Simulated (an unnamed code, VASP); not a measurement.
## MgO in VASP and in the unnamed code

```
Mg O
1.0
     4.16071    0.00000    0.00000
     0.00000   -4.16071    0.00000
     0.00000    0.00000   -4.16071
Mg O
4 4
Direct
  0.94698 0.05302 0.07499
  0.50000 0.50000 0.00000
  0.50000 0.00000 0.50000
  0.00000 0.50000 0.50000
  0.50000 0.00000 0.00000
  0.00000 0.50000 0.00000
  0.00000 0.00000 0.50000
  0.50000 0.50000 0.50000
```

Alike in both runs: task single point; functional LDA; k mesh 6 × 6 × 6; occupations gaussian, width 0.05 eV; no spin polarisation.

|  | VASP | unnamed code |
| --- | --- | --- |
| version | VASP 6.6.1 | unnamed code |
| potentials or method | VASP PAW LDA potentials, release 64 (Mg, O), cutoff 520 eV | scalar-relativistic, plane waves, PAW |
| valence electrons in the cell | 32 | 64 |

The unnamed code gave:

* gap on the k mesh at the Fermi level (eV): 4.96
* least direct gap on the mesh (eV): 4.96
* pressure (GPa): 6.0
* traceless stress, the component that is largest in VASP (GPa): 3.21
* rms of the force components (eV/Å): 1.182

Question: What did VASP give for the same quantities?

Answer: gap on the k mesh at the Fermi level (eV): 4.96; least direct gap on the mesh (eV): 4.96; pressure (GPa): 4.5; traceless stress, the component that is largest in VASP (GPa): 3.37; rms of the force components (eV/Å): 1.220.

LDA's correlation is that of Perdew and Zunger in VASP and of Perdew and Wang (1992) in the unnamed code. Atom by atom the forces differ by 0.040 eV/Å (rms over components). VASP's potentials hold 32 valence electrons a cell and the unnamed code's 64, so a difference there can come from the potentials and not from the codes.

Cost of the runs:

- unnamed code: 16 s of wall time on 2 threads of an Arm Neoverse N1, started by `dft run input.yaml --threads 2 --pin off --max-ram 4096MiB --backend cpu --events-out ev --progress --plain --runs-dir out`.

Each run was timed once on a shared host, so it is rough. A time includes anything else that the run computed. The unnamed code was a development build. These times show the scale of the cost.
